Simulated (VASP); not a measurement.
Set up this calculation in VASP 6.6.1, as the native input.

| Item | Value |
| --- | --- |
| Task | single point |
| Functional | PBEsol |
| Potentials or basis | VASP PAW PBE potentials, release 64 (Se, Ta_pv) |
| Cutoff | 400 eV |
| k mesh | 12 × 12 × 1 |
| Occupations | gaussian, width 0.05 eV |
| Spin | no spin polarisation |
| Dipole correction | yes |
| Further INCAR settings | ALGO = Normal; EDIFF = 1e-06; NBANDS = 18; NELMDL = -8 |

The structure of TaSe2 lies in POSCAR:

```
TaSe2
1.0
    3.4711798160      0.0000000000      0.0000000000
   -1.7355899080      3.0061299010      0.0000000000
    0.0000000000      0.0000000000     26.7041870120
Se Ta
2 1
Direct
    0.3333333333      0.6666666667      0.4372365557
    0.3333333333      0.6666666667      0.5627634443
    0.6666666667      0.3333333333      0.5000000000
```

These files were run (other wordings do the same):

INCAR

```
  ALGO = Normal
  DIPOL = 0.5 0.5 0.500
  EDIFF = 1E-6
  ENCUT = 400
  GGA = PS
  GGA_COMPAT = False
  IDIPOL = 3
  ISIF = 2
  ISMEAR = 0
  LASPH = True
  LCHARG = True
  LDIPOL = True
  LELF = True
  LREAL = False
  LVACPOTAV = True
  LVHAR = True
  LWAVE = False
  NBANDS = 18
  NELM = 120
  NELMDL = -8
  PREC = Accurate
  SIGMA = 0.05
```

KPOINTS

```
k-points
0
Gamma
  12 12 1
```

Potentials or basis: VASP PAW PBE potentials, release 64 (Se, Ta_pv).

Run with:

```bash
$ cat potpaw_PBE.64/Se/POTCAR potpaw_PBE.64/Ta_pv/POTCAR > POTCAR
$ mpirun -np 1 vasp_std > vasp.out
```

Results of the run:

| Item | Value |
| --- | --- |
| Largest force | 0.340 eV/Å |

Caveat: the PAW data sets were made with another functional, which shifts forces and pressure a little.

Run time: 2 min on 1 thread of Intel(R) Xeon(R) Platinum 8259CL CPU @ 2.50GHz (Skylake/Cascade Lake), with other jobs on the host, peak memory 0.33 GiB.
